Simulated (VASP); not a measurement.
# LiNbO3 (R-3) in VASP: single point with LDA

Aim: the single point of LiNbO3 with LDA.

All numbers are computed with VASP 6.6.1; they aren't measurements. Logs are shortened: lines on timing, memory, paths and dates and some standing lists are left out, and cuts for length are marked.

### Step 1. The cell of the first run

The structure is trigonal, space group R-3 (No. 148). The conventional cell has a = 5.146 Å, b = 5.146 Å, c = 45.719 Å, α = 90.00°, β = 90.00°, γ = 120.00°. Li (site symmetry 3) has 6 O at 2.10 to 2.19 Å within 2.8 Å. Within 2.8 Å of Li (site symmetry 3) lie 6 O at 2.10 to 2.19 Å. Nb (site symmetry 3) has 6 O at 1.88 to 2.10 Å within 2.5 Å. Within 2.5 Å of Nb (site symmetry 3) lie 3 O at 1.88 Å. Within 2.5 Å of O (site symmetry 1) lie 1 Nb at 1.88 Å and 2 Li at 2.10 to 2.19 Å. O (site symmetry 1) has 2 Nb at 1.88 to 2.10 Å and 2 Li at 2.10 to 2.19 Å and 3 O at 2.58 to 2.70 Å within 2.7 Å.

### Step 2. Single point, LDA (the distance across one plane changed)

INCAR reads:

```
SYSTEM = LiNbO3
  PREC = Accurate
  ENCUT = 520
  EDIFF = 1E-6
  ISMEAR = 0
  SIGMA = 0.05
  LREAL = Auto
  LASPH = .True.
  NELM = 100
  ALGO = Normal
  ISIF = 2
  LWAVE = .False.
  LCHARG = .False.
  ISYM = 0
  NBANDS = 84
```

KPOINTS reads:

```
Automatic mesh
0
Gamma
  5 5 3
  0 0 0
```

POSCAR reads:

```
LiNbO3
1.0
   -5.1456823027      0.0000000000      0.0000000000
   -2.5728411514     -4.4562915940      0.0000000000
   -2.5728411514     -1.4854305313     15.2395853001
Li Nb O
4 4 12
Direct
    0.4246732317      0.4246732317      0.4759803050
    0.8590546482      0.8590546482      0.1728360554
    0.2065639353      0.2065639353      0.1303081942
    0.7721825187      0.7721825187      0.4334524438
    0.4891211760      0.4891211760      0.2826364721
    1.0547397594      1.0547397594      0.5857807217
    0.1421159910      0.1421159910      0.3236520271
    0.5764974075      0.5764974075      0.0205077775
    0.6036144919      0.8672248897      0.0717341064
    0.1692330754      0.4328434732      0.3748783560
    0.2074265120      0.6036144919      0.0717341064
    0.7730450955      0.1692330754      0.3748783560
    0.8672248897      0.2074265120      0.0717341064
    0.4328434732      0.7730450955      0.3748783560
    1.0276226750      0.7640122772      0.5345543928
    0.4620040916      0.1983936938      0.2314101432
    0.4238106549      1.0276226750      0.5345543928
    0.8581920715      0.4620040916      0.2314101432
    0.7640122772      0.4238106549      0.5345543928
    0.1983936938      0.8581920715      0.2314101432
```

Potentials or basis: VASP PAW LDA potentials, release 64 (Li_sv, Nb_sv, O).

On the command line:

```sh
$ cat potpaw_LDA.64/Li_sv/POTCAR potpaw_LDA.64/Nb_sv/POTCAR potpaw_LDA.64/O/POTCAR > POTCAR
$ mpirun -np 1 vasp_std > vasp.out
```

OUTCAR:

```text
SYSTEM = LiNbO3
   PREC = Accurate
   ENCUT = 520
   EDIFF = 1E-6
   ISMEAR = 0
   LREAL = Auto
   LASPH = .True.
   NELM = 100
   ISIF = 2
   ISYM = 0

 ion  position               nearest neighbor table
   1  0.425  0.425  0.476-  19 2.10  15 2.10  17 2.10  12 2.19  10 2.19  14 2.19
   2  0.859  0.859  0.173-  18 2.10  16 2.10  20 2.10  11 2.19   9 2.19  13 2.19
   3  0.207  0.207  0.130-  11 2.10   9 2.10  13 2.10  18 2.19  16 2.19  20 2.19
   4  0.772  0.772  0.433-  14 2.10  10 2.10  12 2.10  17 2.19  15 2.19  19 2.19
   5  0.489  0.489  0.283-  18 1.88  20 1.88  16 1.88  10 2.10  12 2.10  14 2.10   7 3.04   7 3.04
                             7 3.04
   6  0.055  0.055  0.586-  17 1.88  19 1.88  15 1.88
   7  0.142  0.142  0.324-  12 1.88  14 1.88  10 1.88  16 2.10  18 2.10  20 2.10   5 3.04   5 3.04
                             5 3.04
   8  0.576  0.576  0.021-  11 1.88  13 1.88   9 1.88
   9  0.604  0.867  0.072-   8 1.88   3 2.10   2 2.19
  10  0.169  0.433  0.375-   7 1.88   4 2.10   5 2.10   1 2.19
  11  0.207  0.604  0.072-   8 1.88   3 2.10   2 2.19
  12  0.773  0.169  0.375-   7 1.88   4 2.10   5 2.10   1 2.19
  13  0.867  0.207  0.072-   8 1.88   3 2.10   2 2.19
  14  0.433  0.773  0.375-   7 1.88   4 2.10   5 2.10   1 2.19
  15  0.028  0.764  0.535-   6 1.88   1 2.10   4 2.19
  16  0.462  0.198  0.231-   5 1.88   2 2.10   7 2.10   3 2.19
  17  0.424  0.028  0.535-   6 1.88   1 2.10   4 2.19
  18  0.858  0.462  0.231-   5 1.88   2 2.10   7 2.10   3 2.19
  19  0.764  0.424  0.535-   6 1.88   1 2.10   4 2.19
  20  0.198  0.858  0.231-   5 1.88   2 2.10   7 2.10   3 2.19

IMPORTANT INFORMATION: All symmetrisations will be switched off!
NOSYMM: (Re-)initialisation of all symmetry stuff for point group C_1.

----------------------------------------------------------------------------------------

                                     Primitive cell

  volume of cell :     349.4538

  direct lattice vectors                    reciprocal lattice vectors
    -5.145682303  0.000000000  0.000000000    -0.194337688  0.112200916 -0.021872861
    -2.572841151 -4.456291594  0.000000000     0.000000000 -0.224401833 -0.021872861
    -2.572841151 -1.485430531 15.239585300     0.000000000  0.000000000  0.065618583

  length of vectors
     5.145682303  5.145682303 15.526460497     0.225465307  0.225465307  0.065618583

  position of ions in fractional coordinates (direct lattice)
     0.424673232  0.424673232  0.475980305
     0.859054648  0.859054648  0.172836055
     0.206563935  0.206563935  0.130308194
     0.772182519  0.772182519  0.433452444
     0.489121176  0.489121176  0.282636472
     0.054739759  0.054739759  0.585780722
[... 12 lines left out ...]
     0.764012277  0.423810655  0.534554393
[... 128 lines left out ...]
   PSTRESS=    0.0 pullay stress
   NELECT =     136.0000    total number of electrons
   NUPDOWN=      -1.0000    fix difference up-down
   EMIN   =  10.00;   EMAX   =-10.00  energy-range for DOS
   EFERMI =   0.00;   METHOD = LEGACY
   ISMEAR =     0;   SIGMA  =   0.05  broadening in eV -4-tet -1-fermi 0-gaus
   EFERMI_NEDOS =   21; number of points for ismear=-14 and -15
   IALGO  =     38    algorithm
   IMIX   =      4    mixing-type and parameters
     AMIX     =   0.40;   BMIX     =  1.00
     AMIX_MAG =   1.60;   BMIX_MAG =  1.00
  volume/ion in A,a.u.               =      17.47       117.91
  Fermi-wavevector in a.u.,A,eV,Ry     =   1.195248  2.258691 19.437513  1.428617
  Thomas-Fermi vector in A             =   2.331218
   LORBIT       =      0    0 simple, 1 ext, 2 COOP (PROOUT), +10 PAW based schemes
   GGA     = CA    functional components
   LHFCALC =     F    Hartree Fock is set to
   AEXX    =    0.0000 exact exchange contribution
   IVDW    =     0    specifies the selected vdW correction
   LEPSILON=     F    determine dielectric tensor
   LRPA    =     F    only Hartree local field effects (RPA)
 non-spin polarized calculation
 Gauss-broadening in eV      SIGMA  =   0.05
  energy-cutoff  :      520.00
  volume of cell :      349.45
 maximum number of plane-waves:      9468
 NGX is ok and might be reduce to    40
   NGX = 19   NGY = 19   NGZ = 57

 number of electron     136.0000000 magnetization

 Free energy of the ion-electron system (eV)
  ---------------------------------------------------
  ext. energy  EPLUGINS =         0.00000000
  ---------------------------------------------------
  free energy    TOTEN  =      -163.95290010 eV

  energy without entropy =     -163.95290010  energy(sigma->0) =     -163.95290010

 E-fermi :   0.7219     XC(G=0):  -8.0779

 val. band max:        0.5193312721   @ k =  -0.4000   0.4000   0.0000
 cond. band min:       0.9119254097   @ k =   0.0000   0.0000   0.0000
 fundamental gap:      0.3925941376
 Fermi energy:         0.7218828365

 k-point     1 :       0.0000    0.0000    0.0000
  band No.  band energies     occupation
      1     -53.7254      2.00000
      2     -53.7253      2.00000
      3     -53.0970      2.00000
      4     -52.9945      2.00000
      5     -40.6635      2.00000
      6     -40.6635      2.00000
[... 1981 lines left out ...]
     79       5.2199      0.00000
     80       5.4036      0.00000

 [... further k-points ...]

 [bands above 80 left out]

------------------------ aborting loop because EDIFF is reached ----------------------------------------

  FORCE on cell =-STRESS in cart. coord.  units (eV):
  Direction    XX          YY          ZZ          XY          YZ          ZX
  --------------------------------------------------------------------------------------
  -------------------------------------------------------------------------------------
  Total      -17.0483282    -17.0521206    -10.5640798      0.0012176      0.0011960      0.0005557
  in kB      -78.1632593    -78.1806469    -48.4342454      0.0055823      0.0054833      0.0025480
  external PRESSURE =     -68.2593839 kB  Pullay stress =       0.0000000 kB

 VOLUME and BASIS-vectors are now :
 -----------------------------------------------------------------------------
  energy-cutoff  :      520.00
  volume of cell :      349.45
      direct lattice vectors                 reciprocal lattice vectors
    -5.145682303  0.000000000  0.000000000    -0.194337688  0.112200916 -0.021872861
    -2.572841151 -4.456291594  0.000000000     0.000000000 -0.224401833 -0.021872861
    -2.572841151 -1.485430531 15.239585300     0.000000000  0.000000000  0.065618583

 POSITION                                       TOTAL-FORCE (eV/Angst)
 -----------------------------------------------------------------------------------
     -4.50247     -2.59950      7.25374         0.000919      0.000615     -0.055885
     -7.07531     -4.08493      2.63395         0.000083      0.000138     -0.454996
     -1.92963     -1.11407      1.98584        -0.000829     -0.000575      0.054176
     -7.07531     -4.08493      6.60564         0.001724      0.000679      0.455743
     -4.50247     -2.59950      4.30726         0.000213      0.000631      0.007557
     -1.92963     -1.11407      8.92706         0.000937      0.000127     -5.633800
[... 12 lines left out ...]
     -6.39709     -2.68267      8.14639        -0.802379      3.179876      1.736250
     -3.82424     -4.16810      3.52659         0.019607     -0.051627     -0.021830
 -----------------------------------------------------------------------------------
    total drift:                               -0.000624      0.000346     -0.001159

  FREE ENERGIE OF THE ION-ELECTRON SYSTEM (eV)
  ---------------------------------------------------
  free  energy   TOTEN  =      -163.9529001019 eV

  energy  without entropy=     -163.9529001010  energy(sigma->0) =     -163.95290010
```

OSZICAR:

```text
N       E                     dE             d eps       ncg     rms          rms(c)
DAV:   1     0.164611662607E+04    0.16461E+04   -0.69485E+04  6408   0.160E+03
DAV:   2    -0.230324426129E+01   -0.16484E+04   -0.15846E+04  8980   0.619E+02
DAV:   3    -0.193050475311E+03   -0.19075E+03   -0.18953E+03  9776   0.196E+02
[... 13 lines left out ...]
DAV:  17    -0.163952703063E+03   -0.31790E-03   -0.23314E-04 10136   0.574E-02    0.156E-02
DAV:  18    -0.163952853143E+03   -0.15008E-03   -0.72298E-05  9672   0.319E-02    0.939E-03
DAV:  19    -0.163952893237E+03   -0.40093E-04   -0.24405E-05  8672   0.192E-02    0.389E-03
DAV:  20    -0.163952899793E+03   -0.65563E-05   -0.56529E-06  7432   0.105E-02    0.211E-03
DAV:  21    -0.163952900102E+03   -0.30879E-06   -0.66922E-07  5440   0.521E-03
   1 F= -.16395290E+03 E0= -.16395290E+03  d E =-.951139E-09
```

Run time: 79 min. Hardware: 1 thread of Oxide Virtual Turin-like, shared host; peak memory 0.76 GiB.

What came out:

- Free energy: -163.9529 eV
- Largest force: 5.634 eV/Å
- Band gap on the k mesh: 0.39 eV (least direct gap 0.57 eV)

Forces on the atoms (eV/Å):
```
Li   0.001  0.001 -0.056
Li   0.000  0.000 -0.455
Li  -0.001 -0.001  0.054
Li   0.002  0.001  0.456
Nb   0.000  0.001  0.008
Nb   0.001  0.000 -5.634
Nb   0.001  0.001 -0.008
Nb   0.001  0.001  5.633
O    2.353  2.284 -1.736
O   -0.037 -0.042  0.024
O   -3.154  0.897 -1.738
O    0.054 -0.009  0.022
O    0.802 -3.180 -1.738
O   -0.019  0.050  0.025
O   -2.353 -2.286  1.737
O    0.036  0.043 -0.023
O    3.153 -0.896  1.737
O   -0.056  0.007 -0.023
O   -0.802  3.180  1.736
O    0.020 -0.052 -0.022
```

Caveat: the cell differs from its parent crystal (the distance across one plane changed); the cutoff is under 1.25 times the usual one of these potentials, so pressure, stress and relaxed cells hold a basis-set (Pulay) error; semilocal functionals underestimate gaps, and a narrow one can read as zero; forces of over 1 eV/Å act on the atoms, so gaps and moduli don't describe the material at rest. A k mesh can miss the band edges.
